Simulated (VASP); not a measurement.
# Rh (P6_3/mmc) in VASP: single point with r2SCAN

Aim: the single point of Rh with r2SCAN.

Everything below comes from runs of VASP 6.6.1. Logs are shortened: lines on timing, memory, paths and dates and some standing lists are left out, and cuts for length are marked.

## (1) The cell of the first run

The structure is hexagonal, space group P6_3/mmc (No. 194). Conventional cell: a = 2.731 Å, b = 2.731 Å, c = 4.428 Å, α = 90.00°, β = 90.00°, γ = 120.00°. Rh (site symmetry -6m2) has 12 Rh at 2.72 to 2.73 Å within 3.6 Å.

This isn't the form of Rh at room conditions, which is fcc.

## (2) Single point, r2SCAN

Contents of POSCAR:

```
Rh
1.0
    2.7309790000      0.0000000000      0.0000000000
   -1.3654895000      2.3650971912      0.0000000000
    0.0000000000      0.0000000000      4.4284890000
Rh
2
Direct
    0.6666666667      0.3333333333      0.7500000000
    0.3333333333      0.6666666667      0.2500000000
```

Contents of INCAR.step1:

```
SYSTEM = Rh
ALGO = Normal
EDIFF = 1E-5
ENCUT = 550
GGA = PE
GGA_COMPAT = .False.
ISMEAR = 0
LASPH = .True.
LCHARG = .False.
LREAL = .False.
LWAVE = .True.
NBANDS = 22
NELM = 120
PREC = Accurate
SIGMA = 0.5
```

Contents of INCAR.step2:

```
SYSTEM = Rh
ALGO = Normal
EDIFF = 1E-6
ENCUT = 550
GGA_COMPAT = .False.
ISIF = 2
ISMEAR = 0
ISTART = 1
LASPH = .True.
LCHARG = .False.
LMIXTAU = .True.
LREAL = .False.
LWAVE = .False.
METAGGA = R2SCAN
NBANDS = 22
NELM = 120
PREC = Accurate
SIGMA = 0.5
```

Contents of KPOINTS:

```
k-points
0
Gamma
  10 10 5
  0 0 0
```

Potentials or basis: VASP PAW PBE potentials, release 64 (Rh_pv).

Run with:

```
$ cat potpaw_PBE.64/Rh_pv/POTCAR > POTCAR
$ cp INCAR.step1 INCAR
$ mpirun -np 1 vasp_std > vasp.out
$ cp INCAR.step2 INCAR
$ mpirun -np 1 vasp_std > vasp.out
```

OUTCAR:

```text
SYSTEM = Rh
   EDIFF = 1E-6
   ENCUT = 550
   ISIF = 2
   ISMEAR = 0
   ISTART = 1
   LASPH = .True.
   LREAL = .False.
   METAGGA = R2SCAN
   NELM = 120
   PREC = Accurate

 ion  position               nearest neighbor table
   1  0.667  0.333  0.750-   2 2.72   2 2.72   2 2.72   2 2.72   2 2.72   2 2.72
   2  0.333  0.667  0.250-   1 2.72   1 2.72   1 2.72   1 2.72   1 2.72   1 2.72

  LATTYP: Found a hexagonal cell.
 ALAT       =     2.7309790000
 C/A-ratio  =     1.6215756328

  Lattice vectors:

 A1 = (   2.7309790000,   0.0000000000,   0.0000000000)
 A2 = (  -1.3654895000,   2.3650971912,   0.0000000000)
 A3 = (   0.0000000000,   0.0000000000,   4.4284890000)

Analysis of symmetry for initial positions (statically):
=====================================================================
 Subroutine PRICEL returns:
 Original cell was already a primitive cell.

 Routine SETGRP: Setting up the symmetry group for a
 hexagonal supercell.

 Subroutine GETGRP returns: Found 24 space group operations
 (whereof 12 operations were pure point group operations)
 out of a pool of 24 trial point group operations.

The static configuration has the point symmetry D_3d.
 The point group associated with its full space group is D_6h.

Analysis of symmetry for dynamics (positions and initial velocities):
=====================================================================
 Subroutine PRICEL returns:
 Original cell was already a primitive cell.

 Routine SETGRP: Setting up the symmetry group for a
 hexagonal supercell.

 Subroutine GETGRP returns: Found 24 space group operations
 (whereof 12 operations were pure point group operations)
 out of a pool of 24 trial point group operations.

The dynamic configuration has the point symmetry D_3d.
 The point group associated with its full space group is D_6h.

 Subroutine INISYM returns: Found 24 space group operations
 (whereof 12 operations are pure point group operations),
 and found     1 'primitive' translations

----------------------------------------------------------------------------------------

                                     Primitive cell

  volume of cell :      28.6037

  direct lattice vectors                    reciprocal lattice vectors
     2.730979000  0.000000000  0.000000000     0.366169055  0.211407803  0.000000000
    -1.365489500  2.365097191  0.000000000     0.000000000  0.422815605  0.000000000
     0.000000000  0.000000000  4.428489000     0.000000000  0.000000000  0.225810655

  length of vectors
     2.730979000  2.730979000  4.428489000     0.422815605  0.422815605  0.225810655

  position of ions in fractional coordinates (direct lattice)
     0.666666667  0.333333333  0.750000000
     0.333333333  0.666666667  0.250000000

  ion indices of the primitive-cell ions
   primitive index   ion index
                 1           1
                 2           2

----------------------------------------------------------------------------------------

 KPOINTS: k-points

Automatic generation of k-mesh.
 Grid dimensions read from file:
 generate k-points for:   10   10    5

 Generating k-lattice:

  Cartesian coordinates                     Fractional coordinates (reciprocal lattice)
     0.036616906  0.021140780  0.000000000     0.100000000  0.000000000  0.000000000
     0.000000000  0.042281561  0.000000000     0.000000000  0.100000000  0.000000000
     0.000000000  0.000000000  0.045162131     0.000000000  0.000000000  0.200000000

  Length of vectors
     0.042281561  0.042281561  0.045162131

  Shift w.r.t. Gamma in fractional coordinates (k-lattice)
     0.000000000  0.000000000  0.000000000

 Subroutine IBZKPT returns following result:
 ===========================================

 Found     42 irreducible k-points:

 Following reciprocal coordinates:
            Coordinates               Weight
  0.000000  0.000000  0.000000      1.000000
  0.100000  0.000000  0.000000      6.000000
  0.200000  0.000000  0.000000      6.000000
  0.300000 -0.000000  0.000000      6.000000
  0.400000 -0.000000  0.000000      6.000000
  0.500000  0.000000  0.000000      3.000000
[... 16 lines left out ...]
  0.300000  0.100000  0.200000     24.000000
  0.400000  0.100000  0.200000     24.000000
 [... further k-points ...]
   k-points           NKPTS =     42   k-points in BZ     NKDIM =     42   number of bands    NBANDS=     22
   number of dos      NEDOS =    301   number of ions     NIONS =      2
   total plane-waves  NPLWV =  20736
   dimension x,y,z NGX =    24 NGY =   24 NGZ =   36
   dimension x,y,z NGXF=    48 NGYF=   48 NGZF=   72
   ions per type =               2
   NGX,Y,Z   is equivalent  to a cutoff of  14.61, 14.61, 13.51 a.u.
   NGXF,Y,Z  is equivalent  to a cutoff of  29.22, 29.22, 27.03 a.u.
 SYSTEM =  Rh
   PREC   = accura    normal or accurate (medium, high low for compatibility)
   ISTART =      1    job   : 0-new  1-cont  2-samecut
   ICHARG =      0    charge: 1-file 2-atom 10-const
   ISPIN  =      1    spin polarized calculation?
   LNONCOLLINEAR =      F non collinear calculations
   LSORBIT =      F    spin-orbit coupling
   LASPH  =      T    aspherical Exc in radial PAW
   ENCUT  =  550.0 eV  40.42 Ry    6.36 a.u.   5.22  5.22  8.47*2*pi/ulx,y,z
   NELM   =    120;   NELMIN=  2; NELMDL=  0     # of ELM steps
   EDIFF  = 0.1E-05   stopping-criterion for ELM
   LREAL  =      F    real-space projection
   EDIFFG = 0.1E-04   stopping-criterion for IOM
   NSW    =      0    number of steps for IOM
   IBRION =     -1    ionic relax: 0-MD 1-quasi-New 2-CG
   NFREE  =      0    steps in history (QN), initial steepest desc. (CG)
   ISIF   =      2    stress and relaxation
   ISYM   =      2    0-nonsym 1-usesym 2-fastsym
   POTIM  = 0.5000    time-step for ionic-motion
   TEBEG  =    0.0;   TEEND  =   0.0 temperature during run
   PSTRESS=    0.0 pullay stress
   NELECT =      30.0000    total number of electrons
   NUPDOWN=      -1.0000    fix difference up-down
   EMIN   =  10.00;   EMAX   =-10.00  energy-range for DOS
   EFERMI =   0.00;   METHOD = LEGACY
   ISMEAR =     0;   SIGMA  =   0.50  broadening in eV -4-tet -1-fermi 0-gaus
   EFERMI_NEDOS =   21; number of points for ismear=-14 and -15
   IALGO  =     38    algorithm
   IMIX   =      4    mixing-type and parameters
     AMIX     =   0.40;   BMIX     =  1.00
     AMIX_MAG =   1.60;   BMIX_MAG =  1.00
  volume/ion in A,a.u.               =      14.30        96.51
  Fermi-wavevector in a.u.,A,eV,Ry     =   1.663314  3.143208 37.642067  2.766614
  Thomas-Fermi vector in A             =   2.750053
   LORBIT       =      0    0 simple, 1 ext, 2 COOP (PROOUT), +10 PAW based schemes
   METAGGA = R2SCAN    functional components
   LHFCALC =     F    Hartree Fock is set to
   AEXX    =    0.0000 exact exchange contribution
   IVDW    =     0    specifies the selected vdW correction
   LEPSILON=     F    determine dielectric tensor
   LRPA    =     F    only Hartree local field effects (RPA)
 non-spin polarized calculation
 Gauss-broadening in eV      SIGMA  =   0.50
  energy-cutoff  :      550.00
  volume of cell :       28.60
 maximum number of plane-waves:       848
 NGX is ok and might be reduce to    24

 number of electron      29.9999999 magnetization

 Free energy of the ion-electron system (eV)
  ---------------------------------------------------
  ext. energy  EPLUGINS =         0.00000000
  ---------------------------------------------------
  free energy    TOTEN  =       -48.36825572 eV

  energy without entropy =      -47.95072666  energy(sigma->0) =      -48.15949119

 E-fermi :  11.0878     XC(G=0): -14.9088

 val. band max:       11.0804155861   @ k =   0.3000  -0.0000   0.4000
 cond. band min:      11.0948088881   @ k =   0.4000   0.2000   0.2000
 fundamental gap:      0.0143933021
 Fermi energy:        11.0877790494

 k-point     1 :       0.0000    0.0000    0.0000
  band No.  band energies     occupation
      1     -37.3544      2.00000
      2     -36.7514      2.00000
      3     -36.7514      2.00000
      4     -36.6550      2.00000
      5     -36.6517      2.00000
      6     -36.6517      2.00000
[... 14 lines left out ...]
     21      28.5141      0.00000
     22      28.5141      0.00000

 k-point     2 :       0.1000    0.0000    0.0000
  band No.  band energies     occupation
      1     -37.3328      2.00000
      2     -36.8005      2.00000
      3     -36.7672      2.00000
      4     -36.7025      2.00000
      5     -36.6640      2.00000
      6     -36.6597      2.00000
[... 14 lines left out ...]
     21      28.5140      0.00000
     22      28.5143      0.00000

 k-point     3 :       0.2000    0.0000    0.0000
  band No.  band energies     occupation
      1     -37.2725      2.00000
      2     -36.9291      2.00000
      3     -36.8330      2.00000
      4     -36.8073      2.00000
      5     -36.6911      2.00000
      6     -36.6817      2.00000
[... 14 lines left out ...]
     21      28.5140      0.00000
     22      28.7046      0.00000

 k-point     4 :       0.3000   -0.0000    0.0000
  band No.  band energies     occupation
      1     -37.1864      2.00000
      2     -37.0883      2.00000
      3     -36.9891      2.00000
      4     -36.8549      2.00000
      5     -36.7361      2.00000
      6     -36.7103      2.00000
[... 14 lines left out ...]
     21      27.3641      0.00000
     22      28.2354      0.00000

 k-point     5 :       0.4000   -0.0000    0.0000
  band No.  band energies     occupation
      1     -37.2172      2.00000
      2     -37.1118      2.00000
      3     -37.0973      2.00000
      4     -36.8924      2.00000
      5     -36.7917      2.00000
      6     -36.7342      2.00000
[... 417 lines left out ...]
 k-point    22 :       0.2000    0.1000    0.2000
  band No.  band energies     occupation
      1     -37.2049      2.00000
      2     -36.9927      2.00000
      3     -36.9570      2.00000
      4     -36.8330      2.00000
      5     -36.7371      2.00000
      6     -36.7215      2.00000
[... 14 lines left out ...]
     21      27.2271      0.00000
     22      28.5142      0.00000

 k-point    23 :       0.3000    0.1000    0.2000
  band No.  band energies     occupation
      1     -37.2172      2.00000
      2     -37.1144      2.00000
      3     -37.0104      2.00000
      4     -36.8842      2.00000
      5     -36.7823      2.00000
      6     -36.7512      2.00000
[... 14 lines left out ...]
     21      25.5224      0.00000
     22      26.7543      0.00000

 k-point    24 :       0.4000    0.1000    0.2000
  band No.  band energies     occupation
      1     -37.2748      2.00000
      2     -37.1811      2.00000
      3     -36.9939      2.00000
      4     -36.9048      2.00000
      5     -36.8224      2.00000
      6     -36.7741      2.00000
[... 14 lines left out ...]
     21      24.3951      0.00000
     22      26.3013      0.00000

 [... further k-points ...]

------------------------ aborting loop because EDIFF is reached ----------------------------------------

  FORCE on cell =-STRESS in cart. coord.  units (eV):
  Direction    XX          YY          ZZ          XY          YZ          ZX
  --------------------------------------------------------------------------------------
  -------------------------------------------------------------------------------------
  Total       -1.1610208     -1.1610208     -1.3680141      0.0000000      0.0000000      0.0000000
  in kB      -65.0320824    -65.0320824    -76.6263674      0.0000000      0.0000000      0.0000000
  external PRESSURE =     -68.8968441 kB  Pullay stress =       0.0000000 kB

 VOLUME and BASIS-vectors are now :
 -----------------------------------------------------------------------------
  energy-cutoff  :      550.00
  volume of cell :       28.60
      direct lattice vectors                 reciprocal lattice vectors
     2.730979000  0.000000000  0.000000000     0.366169055  0.211407803  0.000000000
    -1.365489500  2.365097191  0.000000000     0.000000000  0.422815605  0.000000000
     0.000000000  0.000000000  4.428489000     0.000000000  0.000000000  0.225810655

 POSITION                                       TOTAL-FORCE (eV/Angst)
 -----------------------------------------------------------------------------------
      1.36549      0.78837      3.32137         0.000000     -0.000000      0.000000
     -0.00000      1.57673      1.10712        -0.000000      0.000000      0.000000
 -----------------------------------------------------------------------------------
    total drift:                               -0.000000      0.000000     -0.000000

  FREE ENERGIE OF THE ION-ELECTRON SYSTEM (eV)
  ---------------------------------------------------
  free  energy   TOTEN  =       -48.3682557241 eV

  energy  without entropy=      -47.9507266609  energy(sigma->0) =      -48.15949119
```

It took 96 s on 1 thread of Intel Xeon 8481C, shared host; peak memory 0.17 GiB.

Results:

```yaml
Free_energy: -48.3683 eV
Pressure: -6.9 GPa
Band_gap_on_the_k_mesh: zero (bands 15 and 16 overlap by 2.22 eV)
```

Stress tensor (GPa, compression positive):
```
-6.50  0.00  0.00
 0.00 -6.50  0.00
 0.00  0.00 -7.66
```

Levels at points of the mesh, in eV from the Fermi level:
```tsv
k point	band 11	band 12	band 13	band 14	band 15	band 16	band 17	band 18	band 19	band 20
(0.00, 0.00, 0.00)	-2.92	-2.42	-2.42	-1.82	-1.82	0.17	0.17	0.94	8.68	16.69
(0.50, 0.00, 0.00)	-2.62	-2.14	-2.00	0.46	0.63	0.75	3.13	5.26	10.63	11.04
```

Caveat: the cell stands under tension; so wide a smearing shifts energies and pressures; the PAW data sets were made with another functional, which shifts forces and pressure a little.
